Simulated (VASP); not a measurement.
Wanted: the native input for a VASP 6.6.1 run.

```yaml
Task: single point
Functional: PBEsol
Potentials_or_basis: VASP PAW PBE potentials, release 64 (Al, O, N, H)
Cutoff: 520 eV
k_mesh: 1 × 1 × 1
Occupations: gaussian, width 0.03 eV
Spin: no spin polarisation
Dipole_correction: no
Further_INCAR_settings: LREAL = Auto; ALGO = Normal; EDIFF = 1e-06; NBANDS = 186; NELMDL = -8
```

The structure of Al24H3NO36 lies in POSCAR:

```
Al24H3NO36
1.0
    9.5180000000      0.0000000000      0.0000000000
   -4.7590000000      8.2428300000      0.0000000000
    0.0000000000      0.0000000000     21.5063460000
Al O N H
24 36 1 3
Direct
    0.0000000000      0.0000000000      0.2169200000
    0.3352206300      0.1667712400      0.3030033600
   -0.0018079500     -0.0008778700      0.3577004400
    0.3333330000      0.1666670000      0.1162450000
    0.1666670000      0.3333330000      0.1941760000
    0.1668738600      0.3356110900      0.3160393000
    0.0000000000      0.5000000000      0.2169200000
    0.3346219900      0.6651262200      0.3054248800
   -0.0007454900      0.5003317500      0.3609075300
    0.3333330000      0.6666670000      0.1162450000
    0.1666670000      0.8333330000      0.1941760000
    0.1664027200      0.8331502800      0.3176118500
    0.5000000000      0.0000000000      0.2169200000
    0.8326393300      0.1670547100      0.3056455000
    0.5006565500      0.0005090100      0.3606990200
    0.8333330000      0.1666670000      0.1162450000
    0.6666670000      0.3333330000      0.1941760000
    0.6645927600      0.3351806600      0.3172122000
    0.5000000000      0.5000000000      0.2169200000
    0.8297594900      0.6652591400      0.3047766100
    0.5105083900      0.5112510300      0.3843580700
    0.8333330000      0.6666670000      0.1162450000
    0.6666670000      0.8333330000      0.1941760000
    0.6647882300      0.8306942300      0.3169654900
    0.1531200000      0.0000000000      0.1552100000
    0.0000000000      0.1531200000      0.1552100000
    0.3468800000      0.3468800000      0.1552100000
    0.4937052500      0.1756189600      0.3589461400
    0.3288826200      0.3240920900      0.3579955900
    0.1811614000      0.0078452600      0.3581231500
    0.0100416300      0.3347882300      0.2584135400
    0.1653805700      0.1763458600      0.2584569100
    0.3207953500      0.4866796900      0.2574370800
    0.1531200000      0.5000000000      0.1552100000
    0.0000000000      0.6531200000      0.1552100000
    0.3468800000      0.8468800000      0.1552100000
    0.4948654900      0.6731101900      0.3579958200
    0.3249172500      0.8198120300      0.3588153500
    0.1799652500      0.5044636500      0.3593893700
    0.0110312400      0.8359229200      0.2587900600
    0.1646396500      0.6758362500      0.2585999500
    0.3234454500      0.9881003600      0.2580161700
    0.6531200000      0.0000000000      0.1552100000
    0.5000000000      0.1531200000      0.1552100000
    0.8468800000      0.3468800000      0.1552100000
    0.9976591400      0.1774554100      0.3588930500
    0.8230561000      0.3200703100      0.3588704000
    0.6806852300      0.0043792900      0.3588722400
    0.5109314300      0.3327015900      0.2568777400
    0.6642403100      0.1753416700      0.2587047300
    0.8234874400      0.4887422800      0.2581071100
    0.6531200000      0.5000000000      0.1552100000
    0.5000000000      0.6531200000      0.1552100000
    0.8468800000      0.8468800000      0.1552100000
    0.9941910400      0.6758200500      0.3588339600
    0.8227666800      0.8183141000      0.3590978200
    0.6776116700      0.5059374600      0.3574153500
    0.5110886400      0.8352577500      0.2583083700
    0.6667203000      0.6794907800      0.2564119500
    0.8259555600      0.9904153900      0.2591071900
    0.4240351300      0.4119309300      0.4620980400
    0.3286022600      0.3127536200      0.4127017200
    0.3678267300      0.4538973900      0.4905754600
    0.4817611200      0.3669894600      0.4882029100
```

These files were run (other wordings do the same):

INCAR

```
SYSTEM = Al24H3NO36
  ALGO = Normal
  EDIFF = 1E-6
  ENCUT = 520
  GGA = PS
  GGA_COMPAT = .FALSE.
  ISIF = 2
  ISMEAR = 0
  LASPH = .TRUE.
  LCHARG = .FALSE.
  LREAL = Auto
  LWAVE = .FALSE.
  NBANDS = 186
  NELM = 120
  NELMDL = -8
  PREC = Accurate
  SIGMA = 0.03
```

KPOINTS

```
k-points
0
G
  1 1 1
  0 0 0
```

Potentials or basis: VASP PAW PBE potentials, release 64 (Al, O, N, H).

Launch:

```bash
$ cat potpaw_PBE.64/Al/POTCAR potpaw_PBE.64/O/POTCAR potpaw_PBE.64/N/POTCAR potpaw_PBE.64/H/POTCAR > POTCAR
$ mpirun -np 1 vasp_gam > vasp.out
```

It gave:

```json
{
 "Largest force": "6.719 eV/Å"
}
```

Caveat: the k points lie up to 0.76 Å⁻¹ apart; there is no dipole correction, which matters where the two faces differ; the PAW data sets were made with another functional, which shifts forces and pressure a little.

Run time: 18 min on 1 thread of Oxide Virtual Turin-like Processor (shared host), peak memory 1.5 GiB.
